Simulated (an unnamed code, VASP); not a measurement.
**GaAs in VASP and in the unnamed code**

```
CELL_PARAMETERS angstrom
4.06206 0.00000 0.00000
0.00000 5.74461 0.00000
0.00000 0.00000 20.06210
ATOMIC_POSITIONS crystal
Ga 0.25000 0.08786 0.41757
Ga 0.75000 0.67198 0.50000
Ga 0.25000 0.08786 0.58243
As 0.75000 0.87035 0.38698
As 0.25000 0.41161 0.50000
As 0.75000 0.87035 0.61302
```

Alike in both runs: functional PBE; k mesh 8 × 5 × 1; occupations fermi-dirac, width 0.02 eV; no spin polarisation.

The unnamed code relaxed the structure, and its values are those at the end. VASP's run is a single point on that final structure, the one shown.

|  | VASP | unnamed code |
| --- | --- | --- |
| version | VASP 6.6.1 | unnamed code |
| potentials or method | VASP PAW PBE potentials, release 64 (Ga_d, As) | PAW with the unnamed code's default frozen-core files, scalar-relativistic |
| plane-wave cutoff (eV) | 520 | 420 |
| valence electrons in the cell | 54 | 84 |

|  | VASP | unnamed code | unnamed code less VASP |
| --- | --- | --- | --- |
| rms of the force components (eV/Å) | 0.010 | 0.003 | -0.0078 |

The functional is the same, so the differences come from potentials, cutoffs and numerics. VASP's potentials hold 54 valence electrons a cell and the unnamed code's 84, so a difference there can come from the potentials and not from the codes. The unnamed code's warnings: stress scf threshold loose.

Time and hardware:

|  | VASP | unnamed code |
| --- | --- | --- |
| wall time | not given | 115 s |
| run on | 1 core | 2 threads |
| processor | AMD EPYC 7R13 | Intel Xeon Platinum 8259CL (Skylake/Cascade Lake) |
| launch command | `mpirun -np 1 vasp_std > vasp.out` | `dft run input.yaml --threads 2 --pin off --max-ram 4096MiB --backend cpu --events-out ev --progress --plain --runs-dir out` |

Each run was timed once on a shared host, so it is rough. The unnamed code's time covers its whole relaxation, of 7 steps. The unnamed code was a development build.
